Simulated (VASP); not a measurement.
# Cu3Sn2 (I4/mmm) in VASP: single point with PBE

Aim: the single point of Cu3Sn2 with PBE.

All numbers are computed with VASP 6.6.1; they aren't measurements. Logs are shortened: lines on timing, memory, paths and dates and some standing lists are left out, and cuts for length are marked.

## (1) The cell of the first run

The structure is tetragonal, space group I4/mmm (No. 139). Conventional cell: a = 3.133 Å, b = 3.133 Å, c = 18.343 Å, α = 90.00°, β = 90.00°, γ = 90.00°. Within 3.4 Å of Cu (site symmetry 4mm) lie 9 Cu at 2.55 to 3.13 Å and 4 Sn at 2.85 Å. Within 3.4 Å of Cu (site symmetry 4/mmm) lie 12 Cu at 2.56 to 3.13 Å and 2 Sn at 3.06 Å. Sn (site symmetry 4mm) has 5 Cu at 2.85 to 3.06 Å and 8 Sn at 3.13 to 3.77 Å within 3.8 Å.

## (2) Single point, PBE

File INCAR:

```
PREC = Accurate
ENCUT = 590
EDIFF = 1E-6
ISMEAR = 0
SIGMA = 0.1
LREAL = F
LASPH = T
NELM = 120
ALGO = Normal
ISIF = 2
LWAVE = F
LCHARG = F
GGA = PE
NBANDS = 38
GGA_COMPAT = F
KPAR = 8
```

File KPOINTS:

```
regular mesh
0
Gamma
  16 16 16
```

File POSCAR:

```
Cu3Sn2
1.0
   -1.5667012651      1.5667012651      9.1713698884
    1.5667012651     -1.5667012651      9.1713698884
    1.5667012651      1.5667012651     -9.1713698884
Cu Sn
3 2
Direct
    0.0694809566      0.0694809566      0.0000000000
    0.5000000000      0.5000000000      0.0000000000
    0.9305190434      0.9305190434      0.0000000000
    0.6668188388      0.6668188388      0.0000000000
    0.3331811612      0.3331811612      0.0000000000
```

Potentials or basis: VASP PAW PBE potentials, release 64 (Cu, Sn_d).

Command:

```
$ cat potpaw_PBE.64/Cu/POTCAR potpaw_PBE.64/Sn_d/POTCAR > POTCAR
$ mpirun -np 8 vasp_std > vasp.out
```

OUTCAR:

```text
PREC = Accurate
   ENCUT = 590
   EDIFF = 1E-6
   ISMEAR = 0
   LREAL = F
   LASPH = T
   NELM = 120
   ISIF = 2
   GGA = PE

 ion  position               nearest neighbor table
   1  0.069  0.069  0.000-   3 2.55   2 2.56   2 2.56   2 2.56   2 2.56   4 2.85   4 2.85   4 2.85
                             4 2.85
   2  0.500  0.500  0.000-   1 2.56   1 2.56   1 2.56   3 2.56   1 2.56   3 2.56   3 2.56   3 2.56
                             4 3.06   5 3.06
   3  0.931  0.931  0.000-   1 2.55   2 2.56   2 2.56   2 2.56   2 2.56   5 2.85   5 2.85   5 2.85
                             5 2.85
   4  0.667  0.667  0.000-   1 2.85   1 2.85   1 2.85   1 2.85   2 3.06
   5  0.333  0.333  0.000-   3 2.85   3 2.85   3 2.85   3 2.85   2 3.06

  LATTYP: Found a body centered tetragonal cell.
 ALAT       =     3.1334025302
 C/A-ratio  =     5.8539366073

  Lattice vectors:

 A1 = (  -1.5667012651,   1.5667012651,   9.1713698884)
 A2 = (   1.5667012651,  -1.5667012651,   9.1713698884)
 A3 = (   1.5667012651,   1.5667012651,  -9.1713698884)

Analysis of symmetry for initial positions (statically):
=====================================================================
 Subroutine PRICEL returns:
 Original cell was already a primitive cell.

 Routine SETGRP: Setting up the symmetry group for a
 body centered tetragonal supercell.

 Subroutine GETGRP returns: Found 16 space group operations
 (whereof 16 operations were pure point group operations)
 out of a pool of 16 trial point group operations.

The static configuration has the point symmetry D_4h.

Analysis of symmetry for dynamics (positions and initial velocities):
=====================================================================
 Subroutine PRICEL returns:
 Original cell was already a primitive cell.

 Routine SETGRP: Setting up the symmetry group for a
 body centered tetragonal supercell.

 Subroutine GETGRP returns: Found 16 space group operations
 (whereof 16 operations were pure point group operations)
 out of a pool of 16 trial point group operations.

The dynamic configuration has the point symmetry D_4h.

 Subroutine INISYM returns: Found 16 space group operations
 (whereof 16 operations are pure point group operations),
 and found     1 'primitive' translations

----------------------------------------------------------------------------------------
[... 93 lines left out ...]
   ISPIN  =      1    spin polarized calculation?
   LNONCOLLINEAR =      F non collinear calculations
   LSORBIT =      F    spin-orbit coupling
   LASPH  =      T    aspherical Exc in radial PAW
   ENCUT  =  590.0 eV  43.36 Ry    6.59 a.u.  18.69 18.69 18.69*2*pi/ulx,y,z
   NELM   =    120;   NELMIN=  2; NELMDL= -5     # of ELM steps
   EDIFF  = 0.1E-05   stopping-criterion for ELM
   LREAL  =      F    real-space projection
   EDIFFG = 0.1E-04   stopping-criterion for IOM
   NSW    =      0    number of steps for IOM
   IBRION =     -1    ionic relax: 0-MD 1-quasi-New 2-CG
   NFREE  =      0    steps in history (QN), initial steepest desc. (CG)
   ISIF   =      2    stress and relaxation
   ISYM   =      2    0-nonsym 1-usesym 2-fastsym
   POTIM  = 0.5000    time-step for ionic-motion
   TEBEG  =    0.0;   TEEND  =   0.0 temperature during run
   PSTRESS=    0.0 pullay stress
   NELECT =      61.0000    total number of electrons
   NUPDOWN=      -1.0000    fix difference up-down
   EMIN   =  10.00;   EMAX   =-10.00  energy-range for DOS
   EFERMI =   0.00;   METHOD = LEGACY
   ISMEAR =     0;   SIGMA  =   0.10  broadening in eV -4-tet -1-fermi 0-gaus
   EFERMI_NEDOS =   21; number of points for ismear=-14 and -15
   IALGO  =     38    algorithm
   IMIX   =      4    mixing-type and parameters
     AMIX     =   0.40;   BMIX     =  1.00
     AMIX_MAG =   1.60;   BMIX_MAG =  1.00
  volume/ion in A,a.u.               =      18.01       121.53
  Fermi-wavevector in a.u.,A,eV,Ry     =   1.437792  2.717032 28.126568  2.067244
  Thomas-Fermi vector in A             =   2.556830
   LORBIT       =      0    0 simple, 1 ext, 2 COOP (PROOUT), +10 PAW based schemes
   GGA     = PE    functional components
   LHFCALC =     F    Hartree Fock is set to
   AEXX    =    0.0000 exact exchange contribution
   IVDW    =     0    specifies the selected vdW correction
   LEPSILON=     F    determine dielectric tensor
   LRPA    =     F    only Hartree local field effects (RPA)
 non-spin polarized calculation
 Gauss-broadening in eV      SIGMA  =   0.10
  energy-cutoff  :      590.00
  volume of cell :       90.05
 maximum number of plane-waves:      2961
 NGX is ok and might be reduce to    80

 number of electron      61.0000003 magnetization

 Free energy of the ion-electron system (eV)
  ---------------------------------------------------
  ext. energy  EPLUGINS =         0.00000000
  ---------------------------------------------------
  free energy    TOTEN  =       -18.48335328 eV

  energy without entropy =      -18.47426570  energy(sigma->0) =      -18.47880949

 E-fermi :   7.8569     XC(G=0): -11.2794

 val. band max:        7.8510932267   @ k =  -0.1875   0.2500   0.1250
 cond. band min:       7.8583811815   @ k =   0.3750   0.1250   0.0625
 fundamental gap:      0.0072879548
 Fermi energy:         7.8568577063

 k-point     1 :       0.0000    0.0000    0.0000
  band No.  band energies     occupation
      1     -13.7797      2.00000
      2     -13.7714      2.00000
      3     -13.6152      2.00000
      4     -13.6145      2.00000
      5     -13.5016      2.00000
      6     -13.5016      2.00000
[... 973 lines left out ...]
     37      16.0702      0.00000
     38      17.1064      0.00000

 [... further k-points ...]
[... 5 lines left out ...]
  --------------------------------------------------------------------------------------
  -------------------------------------------------------------------------------------
  Total        0.0748937      0.0748937      0.0967553      0.0000000      0.0000000      0.0000000
  in kB        1.3325674      1.3325674      1.7215462      0.0000000      0.0000000      0.0000000
  external PRESSURE =       1.4622270 kB  Pullay stress =       0.0000000 kB

 VOLUME and BASIS-vectors are now :
 -----------------------------------------------------------------------------
  energy-cutoff  :      590.00
  volume of cell :       90.05
      direct lattice vectors                 reciprocal lattice vectors
    -1.566701265  1.566701265  9.171369888     0.000000000  0.319141888  0.054517483
     1.566701265 -1.566701265  9.171369888     0.319141888  0.000000000  0.054517483
     1.566701265  1.566701265 -9.171369888     0.319141888  0.319141888  0.000000000

 POSITION                                       TOTAL-FORCE (eV/Angst)
 -----------------------------------------------------------------------------------
      0.00000      0.00000      1.27447        -0.000000     -0.000000      0.006544
      0.00000      0.00000      9.17137         0.000000      0.000000     -0.000000
      0.00000      0.00000     17.06827        -0.000000     -0.000000     -0.006544
      0.00000      0.00000     12.23128         0.000000      0.000000      0.021481
      0.00000      0.00000      6.11146         0.000000      0.000000     -0.021481
 -----------------------------------------------------------------------------------
    total drift:                               -0.000000      0.000000      0.000000

  FREE ENERGIE OF THE ION-ELECTRON SYSTEM (eV)
  ---------------------------------------------------
  free  energy   TOTEN  =       -18.4833532844 eV

  energy  without entropy=      -18.4742656957  energy(sigma->0) =      -18.47880949
```

It took 30 min on 8 MPI ranks of Intel Xeon Platinum 8375C at 2.90GHz (Ice Lake), shared host; peak memory 1.8 GiB.

What came out:

```
Free energy            : -18.4834 eV
Pressure               : 0.1 GPa
Largest force          : 0.021 eV/Å
Band gap on the k mesh : zero (an odd number of electrons rules out a gap without spin polarisation)
```

Forces in eV/Å, atoms in the order of the input:
```
Cu   0.000  0.000  0.007
Cu   0.000  0.000  0.000
Cu   0.000  0.000 -0.007
Sn   0.000  0.000  0.021
Sn   0.000  0.000 -0.021
```

Levels at points of the mesh, in eV from the Fermi level:
| k point | band 26 | band 27 | band 28 | band 29 | band 30 | band 31 | band 32 | band 33 | band 34 | band 35 |
| --- | --- | --- | --- | --- | --- | --- | --- | --- | --- | --- |
| (0.00, 0.00, 0.00) | -2.33 | -2.25 | -1.82 | -1.39 | -1.08 | 4.90 | 4.90 | 4.93 | 4.93 | 5.69 |
| (0.50, 0.00, 0.00) | -2.32 | -1.96 | -1.94 | -1.80 | -1.78 | -1.43 | -0.80 | 2.23 | 4.52 | 4.52 |
| (0.50, 0.50, 0.00) | -2.28 | -2.22 | -2.12 | -2.06 | -1.07 | -0.33 | 1.29 | 1.41 | 1.43 | 2.24 |
| (0.50, 0.50, 0.50) | -2.33 | -2.30 | -2.25 | -1.82 | 1.55 | 2.97 | 4.37 | 4.37 | 5.78 | 5.78 |

Caveat: spin-orbit coupling is left out, which moves the levels of the heavy elements.
